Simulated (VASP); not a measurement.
A run of VASP 6.6.1:

The input INCAR:

```
SYSTEM = ZrWS3
ALGO = Normal ; EDIFF = 1E-6
EDIFFG = -0.04 ; ENCUT = 600
GGA = PE ; IBRION = 2
ISIF = 3 ; ISMEAR = 0
LASPH = .True. ; LCHARG = .False.
LREAL = .False. ; LWAVE = .False.
NELM = 100 ; NSW = 90
PREC = Accurate ; SIGMA = 0.1
```

Contents of KPOINTS:

```
k-points
0
Gamma
  4 4 4
  0 0 0
```

The input POSCAR:

```
ZrWS3
1.0
    3.3931678800     -3.7806707000      0.0000000000
    3.3931678800      3.7806707000      0.0000000000
    0.0000000000      0.0000000000      4.2664678200
Zr W S
1 1 3
Direct
    0.0000000000      0.0000000000      0.5000000000
    0.5000000000      0.5000000000      0.0000000000
    0.2660575000      0.7339425000      0.0000000000
    0.7339425000      0.2660575000      0.0000000000
    0.0000000000      0.0000000000      0.0000000000
```

Potentials or basis: VASP PAW PBE potentials, release 64 (Zr_sv, W_sv, S).

Launch:

```sh
$ cat potpaw_PBE.64/Zr_sv/POTCAR potpaw_PBE.64/W_sv/POTCAR potpaw_PBE.64/S/POTCAR > POTCAR
$ mpirun -np 1 vasp_std > vasp.out
```

Hardware: 1 thread of Intel(R) Xeon(R) 6975P-C (Granite Rapids) (shared host).

Problem. Estimate the wall time of this run.

Solution. Wall time 22 min on 1 thread of Intel(R) Xeon(R) 6975P-C (Granite Rapids), on a shared host, peak memory 0.31 GiB. Counts: scf iterations 551, k points 21, ion steps 44.
